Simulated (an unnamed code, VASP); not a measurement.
ZrO2 in VASP and in the unnamed code

```
CELL_PARAMETERS angstrom
3.62296 0.00000 0.00000
0.00000 3.62296 0.00000
0.00000 0.00000 5.22422
ATOMIC_POSITIONS crystal
O 0.25000 0.25000 0.45400
O 0.25000 0.25000 0.95400
O 0.75000 0.75000 0.54600
O 0.75000 0.75000 0.04600
Zr 0.75000 0.25000 0.25000
Zr 0.25000 0.75000 0.75000
```

Alike in both runs: task single point; functional PBE0; k mesh 3 × 3 × 2; occupations fermi-dirac, width 0.0533 eV; no spin polarisation.

```csv
,VASP,unnamed code
version,VASP 6.6.1,unnamed code
potentials or method,"VASP PAW PBE potentials, release 64 (O, Zr_sv)",PAW plane waves
plane-wave cutoff (eV),520,420
valence electrons in the cell,48,48
```

The unnamed code gave:

| Item | Value |
| --- | --- |
| gap on the k mesh at the Fermi level (eV) | 6.33 |
| pressure (GPa) | -7.0 |
| traceless stress, the component that is largest in VASP (GPa) | 0.78 |
| rms of the force components (eV/Å) | 0.105 |

Question: Estimate VASP's values.

Answer: gap on the k mesh at the Fermi level (eV): 6.37; pressure (GPa): -6.8; traceless stress, the component that is largest in VASP (GPa): 0.74; rms of the force components (eV/Å): 0.095.

Atom by atom the forces differ by 0.011 eV/Å (rms over components). The unnamed code's warnings: stress exchange threshold loose, stress scf threshold loose.

The k mesh is coarse, so the values compare programs but aren't converged.
